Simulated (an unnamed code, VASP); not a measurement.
Two plane-wave programs on WSe2

INCAR

```
SYSTEM = WSe2
ALGO = Normal
EDIFF = 1E-6
ENCUT = 520
GGA = PS
ISIF = 2
ISMEAR = 0
LASPH = .True.
LCHARG = .False.
LREAL = .False.
LWAVE = .False.
NBANDS = 20
NELM = 80
PREC = Accurate
SIGMA = 0.05
```

Contents of KPOINTS:

```
k-points
0
Gamma
  12 12 2
  0 0 0
```

Contents of POSCAR:

```
WSe2
1.0
    3.2702526784      0.0000000000      0.0000000000
   -1.6351263392      2.8038006773      0.0000000000
    0.0000000000      0.0000000000     16.6612169706
W Se
1 2
Direct
    0.0000000000      0.0000000000      0.0000000000
    0.3333333333      0.6666666667      0.1003992721
    0.3333333333      0.6666666667      0.8996007279
```

Input for the unnamed code:

```yaml
crystal:
  lattice:
    - [3.2702526784, 0.0, 0.0]
    - [-1.6351263392, 2.8038006773, 0.0]
    - [0.0, 0.0, 16.6612169706]
  atoms:
    - { symbol: W, position: [0.0, 0.0, 0.0] }
    - { symbol: Se, position: [0.3333333333, 0.6666666667, 0.1003992721] }
    - { symbol: Se, position: [0.3333333333, 0.6666666667, 0.8996007279] }
basis:
  ecutwfc: 420
kpoints:
  mp_grid: { grid: [12, 12, 2] }
hamiltonian:
  xc: pbesol
scf:
  occupations: { method: gaussian, width: 0.05 }
output:
  forces: true
  stress: true
  eigenvalues: true
```

Change from the starting cell: strain -0.0100 x Voigt [0, 1, 0, 0, 0, 0], atoms carried along.

Alike in both runs: task single point; functional PBEsol; k mesh 12 × 12 × 2; occupations gaussian, width 0.05 eV; no spin polarisation.

```csv
,VASP,unnamed code
version,VASP 6.6.1,unnamed code
potentials or method,"VASP PAW PBE potentials, release 64 (W_sv, Se)","scalar-relativistic, plane waves, PAW"
plane-wave cutoff (eV),520,420
valence electrons in the cell,26,46
```

|  | VASP | unnamed code | unnamed code less VASP |
| --- | --- | --- | --- |
| gap on the k mesh at the Fermi level (eV) | 1.68 | 1.68 | -0.001 |
| least direct gap on the mesh (eV) | 1.74 | 1.75 | +0.003 |
| rms of the force components (eV/Å) | 0.089 | 0.062 | -0.0272 |

VASP's potentials were made for PBE, not for PBEsol. Atom by atom the forces differ by 0.030 eV/Å (rms over components). With one functional, cell and mesh, what is left measures potentials, basis and numerics. VASP's potentials hold 26 valence electrons a cell and the unnamed code's 46, so a difference there can come from the potentials and not from the codes.

Spin-orbit coupling is off throughout.

How long it took:

|  | unnamed code | VASP |
| --- | --- | --- |
| wall time | 42 s | not given |
| run on | 1 thread | 1 core |
| processor | Intel Xeon at 2.5 GHz (Skylake/Cascade Lake) | Intel Xeon 8259CL |
| launch command | `dft run input.yaml --threads 1 --pin off --max-ram 2560MiB --backend cpu --events-out ev --progress --plain --runs-dir out` | `mpirun -np 1 vasp_std > vasp.out` |

Each time is that of a single run on a shared host, so it is rough. A time includes anything else that the run computed. The unnamed code was a development build.
